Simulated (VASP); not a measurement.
# Ti (P6_3/mmc) in VASP: settings compared, part 2 of 2

VASP 6.6.1. Earlier steps stand in the parts before.

### 4 Single point, PBE

This run uses another cell than the first one, of 17.64 Å³/atom.

Input file INCAR:

```
ALGO = Normal ; EDIFF = 1E-6
ENCUT = 520 ; GGA = PE
ISIF = 2 ; ISMEAR = 0
LASPH = T ; LCHARG = F
LREAL = F ; LWAVE = F
NBANDS = 19 ; NELM = 80
PREC = Accurate ; SIGMA = 0.016
```

Input file KPOINTS:

```
k-points
0
Gamma
  10 10 6
```

Input file POSCAR:

```
Ti
1.0
    2.9500000000      0.0000000000      0.0000000000
   -1.4750000000      2.5547749412      0.0000000000
    0.0000000000      0.0000000000      4.6800000000
Ti
2
Direct
    0.6666666667      0.3333333333      0.7500000000
    0.3333333333      0.6666666667      0.2500000000
```

The run is started by

```
$ cat potpaw_PBE.64/Ti_sv/POTCAR > POTCAR
$ mpirun -np 1 vasp_std > vasp.out
```

Run time: 26 s. Hardware: 1 thread of Intel Xeon Platinum 8259CL at 2.50GHz (Skylake/Cascade Lake), shared host; peak memory 0.17 GiB.

Results (log left out):

```yaml
Free_energy: -15.6652 eV
Pressure: -1.7 GPa
Band_gap_on_the_k_mesh: zero (bands 12 and 13 overlap by 1.00 eV)
```

Stress tensor (GPa, compression positive):
```
-1.56  0.00  0.00
 0.00 -1.56  0.00
 0.00  0.00 -1.84
```

Levels at points of the mesh, in eV from the Fermi level:
| k point | band 8 | band 9 | band 10 | band 11 | band 12 | band 13 | band 14 | band 15 | band 16 | band 17 |
| --- | --- | --- | --- | --- | --- | --- | --- | --- | --- | --- |
| (0.00, 0.00, 0.00) | -32.73 | -6.15 | -2.63 | 0.74 | 0.79 | 0.79 | 0.88 | 1.27 | 1.27 | 1.62 |
| (0.50, 0.00, 0.00) | -32.80 | -2.30 | -2.09 | -1.78 | -0.61 | 0.51 | 0.63 | 1.17 | 3.30 | 3.52 |
| (0.00, 0.00, 0.50) | -32.78 | -4.31 | -4.31 | 0.10 | 0.10 | 0.70 | 0.70 | 0.70 | 0.70 | 2.77 |
| (0.50, 0.00, 0.50) | -32.88 | -2.48 | -2.48 | -0.78 | -0.78 | 1.31 | 1.31 | 1.72 | 1.72 | 3.43 |

### 5 Relaxation of cell and atoms, PBE

This run uses another cell than the first one, of 17.64 Å³/atom.

Input file INCAR:

```
PREC = Accurate
ENCUT = 600
EDIFF = 1E-7
ISMEAR = -1
SIGMA = 0.05
LREAL = F
LASPH = T
NELM = 60
ALGO = Normal
ISIF = 3
LWAVE = F
LCHARG = F
GGA = PE
IBRION = 2
NSW = 80
EDIFFG = -0.02
```

Input file KPOINTS:

```
regular mesh
0
Gamma
  10 10 6
```

POSCAR is that of step 4.

The run is started by

```
$ cat potpaw_PBE.64/Ti_sv/POTCAR > POTCAR
$ mpirun -np 1 vasp_std > vasp.out
```

It took 92 s on 1 thread of Intel Xeon Platinum 8259CL at 2.50GHz (Skylake/Cascade Lake), shared host; peak memory 0.18 GiB.

It converged, with:

| Quantity | Value |
| --- | --- |
| Free energy | -15.6784 eV |
| Relaxed volume | 17.35 Å³/atom |
| Relaxed cell | a = 2.935 Å, b = 2.935 Å, c = 4.651 Å, α = 90.00°, β = 90.00°, γ = 120.00° |
| Space group after relaxing (to 0.1 Å) | P6_3/mmc (No. 194) |
| Energy gained by relaxing | 1.5 meV/atom |
| Ionic steps | 4 |
| Pressure after relaxing | 0.0 GPa |
| Band gap on the k mesh | zero (bands 12 and 13 overlap by 1.00 eV) |

Stress tensor (GPa, compression positive):
```
 0.14  0.00  0.00
 0.00  0.14  0.00
 0.00  0.00 -0.15
```

The path:
```tsv
step	energy change (eV)	largest force (eV/Å)	pressure (GPa)	volume (Å³)
1	0.0000	0.0000	-1.71	35.27
2	-0.0015	0.0000	1.29	34.32
3	-0.0031	0.0000	0.01	34.71
4	-0.0031	0.0000	0.05	34.70
```

Final structure:
```cif
data_structure
_symmetry_space_group_name_H-M 'P 1'
_symmetry_Int_Tables_number 1
_cell_length_a 2.9352
_cell_length_b 2.9352
_cell_length_c 4.6506
_cell_angle_alpha 90.000
_cell_angle_beta 90.000
_cell_angle_gamma 120.000
_cell_volume 34.70
loop_
_atom_site_label
_atom_site_type_symbol
_atom_site_fract_x
_atom_site_fract_y
_atom_site_fract_z
_atom_site_occupancy
Ti1 Ti 0.66667 0.33333 0.75000 1
Ti2 Ti 0.33333 0.66667 0.25000 1
```

Levels at points of the mesh, in eV from the Fermi level:
```
           k point  band 8  band 9  band 10  band 11  band 12  band 13  band 14  band 15  band 16
(0.00, 0.00, 0.00)  -32.69   -6.20    -2.68     0.78     0.78     0.78     0.89     1.28     1.28
(0.50, 0.00, 0.00)  -32.76   -2.34    -2.15    -1.84    -0.62     0.49     0.64     1.19     3.35
(0.00, 0.00, 0.50)  -32.74   -4.34    -4.34     0.09     0.09     0.69     0.69     0.69     0.69
(0.50, 0.00, 0.50)  -32.85   -2.54    -2.54    -0.81    -0.81     1.34     1.34     1.74     1.74
```

### 6 Relaxation of cell and atoms, RPBE+D3(BJ)

This run uses another cell than the first one, of 17.64 Å³/atom.

Input file INCAR:

```
PREC     = Accurate       # precision mode
ENCUT    = 600            # plane-wave cutoff, eV
EDIFF    = 1E-6           # SCF threshold, eV
ISMEAR   = -1             # smearing method
SIGMA    = 0.05           # smearing width, eV
LREAL    = False          # projectors in reciprocal space
LASPH    = True           # aspherical terms in the spheres
NELM     = 100            # most SCF steps
ALGO     = Normal         # electronic algorithm
ISIF     = 3              # what is computed and relaxed
LWAVE    = False          # write WAVECAR
LCHARG   = False          # write CHGCAR
GGA      = RP             # functional
IVDW     = 12             # dispersion correction
IBRION   = 2              # ionic algorithm
NSW      = 80             # ionic steps
EDIFFG   = -0.005         # ionic threshold
```

Input file KPOINTS:

```
Automatic mesh
0
Gamma
  10 10 6
```

POSCAR is that of step 5.

Potentials or basis: VASP PAW PBE potentials, release 64 (Ti_sv).

The run is started by

```
$ cat potpaw_PBE.64/Ti_sv/POTCAR > POTCAR
$ mpirun -np 1 vasp_std > vasp.out
```

Run time: 4.1 min. Hardware: 1 thread of Intel Xeon Platinum 8259CL at 2.50GHz (Skylake/Cascade Lake), shared host; peak memory 0.2 GiB.

It converged, with:

| Quantity | Value |
| --- | --- |
| Free energy | -23.1052 eV |
| Relaxed volume | 12.93 Å³/atom |
| Relaxed cell | a = 2.648 Å, b = 2.648 Å, c = 4.261 Å, α = 90.00°, β = 90.00°, γ = 120.00° |
| Space group after relaxing (to 0.1 Å) | P6_3/mmc (No. 194) |
| Energy gained by relaxing | 628.4 meV/atom |
| Ionic steps | 19 |
| Pressure after relaxing | 0.0 GPa |
| Band gap on the k mesh | zero (bands 12 and 13 overlap by 1.19 eV) |
| Dispersion energy per atom | -4.816 eV |

The path:
```csv
step,energy change (eV),largest force (eV/Å),pressure (GPa),volume (Å³)
1,0.0000,0.0000,-35.00,35.27
2,0.1078,0.0000,76.01,19.03
3,-1.2518,0.0000,-2.68,26.29
4,-1.2551,0.0000,-0.19,25.91
5,-1.2547,0.0000,0.95,25.75
6,-1.2563,0.0000,-1.00,26.00
7,-1.2565,0.0000,-0.52,25.95
8,-1.2568,0.0000,0.07,25.85
9,-1.2568,0.0000,0.12,25.86
10,-1.2568,0.0000,0.10,25.87
11,-1.2568,0.0000,-0.13,25.88
12,-1.2568,0.0000,-0.10,25.87
13,-1.2568,0.0000,-0.07,25.87
14,-1.2568,0.0000,-0.12,25.86
15,-1.2568,0.0000,0.05,25.85
16,-1.2568,0.0000,0.09,25.85
17,-1.2568,0.0000,0.05,25.85
18,-1.2568,0.0000,0.07,25.86
19,-1.2568,0.0000,0.03,25.87
```

Final structure:
```
Ti
1.0
     2.64762    0.00000    0.00000
    -1.32381    2.29291    0.00000
     0.00000    0.00000    4.26071
Ti
2
Direct
  0.66667 0.33333 0.75000
  0.33333 0.66667 0.25000
```

Levels at points of the mesh, in eV from the Fermi level:
| k point | band 10 | band 11 | band 12 | band 13 | band 14 | band 15 |
| --- | --- | --- | --- | --- | --- | --- |
| (0.00, 0.00, 0.00) | -3.51 | 0.90 | 0.90 | 0.94 | 1.63 | 1.63 |
| (0.50, 0.00, 0.00) | -2.80 | -2.74 | 0.00 | 0.57 | 0.86 | 1.60 |
| (0.00, 0.00, 0.50) | -4.52 | 0.00 | 0.00 | 0.81 | 0.81 | 0.81 |
| (0.50, 0.00, 0.50) | -3.47 | -1.35 | -1.35 | 2.39 | 2.39 | 2.46 |

Caveat: the volume moved by over 15 % at a fixed basis, so the end points are rough; the dispersion term is far too large for a dense solid, which distorts pressure and volume; the PAW data sets were made with another functional, which shifts forces and pressure a little.

### 7 Overview

| task | level | cell | cutoff (eV) | smearing | gap on the mesh (eV) | pressure (GPa) | relaxed volume (Å³/atom) |
| --- | --- | --- | --- | --- | --- | --- | --- |
| single point | PBEsol+D4 | a = 2.895, b = 2.895, c = 4.565 Å, angles 90.0, 90.0, 120.0°, 2 atoms | 520 | fermi-dirac 0.05 eV | none | -0.3 | - |
| single point | PBE | a = 2.940, b = 2.940, c = 4.648 Å, angles 90.0, 90.0, 120.0°, 2 atoms | 520 | fermi-dirac 0.05 eV | none | -0.2 | - |
| single point | PBE | a = 2.950, b = 2.950, c = 4.680 Å, angles 90.0, 90.0, 120.0°, 2 atoms | 520 | gaussian 0.016 eV | none | -1.7 | - |
| relaxation of cell and atoms | PBE | relaxed from a = 2.950, b = 2.950, c = 4.680 Å, angles 90.0, 90.0, 120.0°, 2 atoms | 600 | fermi-dirac 0.05 eV | none | 0.0 | 17.35 |
| relaxation of cell and atoms | RPBE+D3(BJ) | relaxed from a = 2.950, b = 2.950, c = 4.680 Å, angles 90.0, 90.0, 120.0°, 2 atoms | 600 | fermi-dirac 0.05 eV | none | 0.0 | 12.93 |

Alike in all rows: potentials or basis VASP PAW PBE potentials, release 64 (Ti_sv); no spin polarisation; k mesh 10 × 10 × 6.

Caveats: the PAW data sets were made with another functional, which shifts forces and pressure a little (at least some runs); the volume moved by over 15 % at a fixed basis, so the end points are rough (at least some runs); the dispersion term is far too large for a dense solid, which distorts pressure and volume (at least some runs).

Total energies depend on the potentials used, so only differences within one code and one set of settings carry meaning.
